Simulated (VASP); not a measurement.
Write the native input for VASP 6.6.1 that does the following.

```
Task                   : single point
Functional             : LDA
Potentials or basis    : VASP PAW LDA potentials, release 64 (S)
Cutoff                 : 500 eV
k mesh                 : 9 × 9 × 9
Occupations            : gaussian, width 0.1 eV
Spin                   : no spin polarisation
Dipole correction      : no
Further INCAR settings : ALGO = Normal; EDIFF = 1e-06; NBANDS = 9
```

The structure of S lies in POSCAR:

```
S
1.0
    1.6385000000      0.9459884161      0.8613333333
   -1.6385000000      0.9459884161      0.8613333333
    0.0000000000     -1.8919768321      0.8613333333
S
1
Direct
    0.0000000000      0.0000000000      0.0000000000
```

One way to write it, as run:

INCAR

```
PREC = Accurate
ENCUT = 500
EDIFF = 1E-6
ISMEAR = 0
SIGMA = 0.1
LREAL = F
LASPH = T
NELM = 120
ALGO = Normal
ISIF = 2
LWAVE = F
LCHARG = F
GGA = CA
NBANDS = 9
GGA_COMPAT = F
```

KPOINTS

```
Automatic mesh
0
Gamma
  9 9 9
```

Potentials or basis: VASP PAW LDA potentials, release 64 (S).

Launch:

```bash
$ cat potpaw_LDA.64/S/POTCAR > POTCAR
$ mpirun -np 1 vasp_std > vasp.out
```

Results of the run:

- Pressure: 204.3 GPa
- Band gap on the k mesh: zero (bands 3 and 4 overlap by 14.23 eV)

Caveat: the k points lie up to 0.37 Å⁻¹ apart, too coarse for converged energies and pressures of a metal.

It took 4.6 s on 1 thread of Intel Xeon 8481C, with other jobs on the host, peak memory 0.11 GiB.
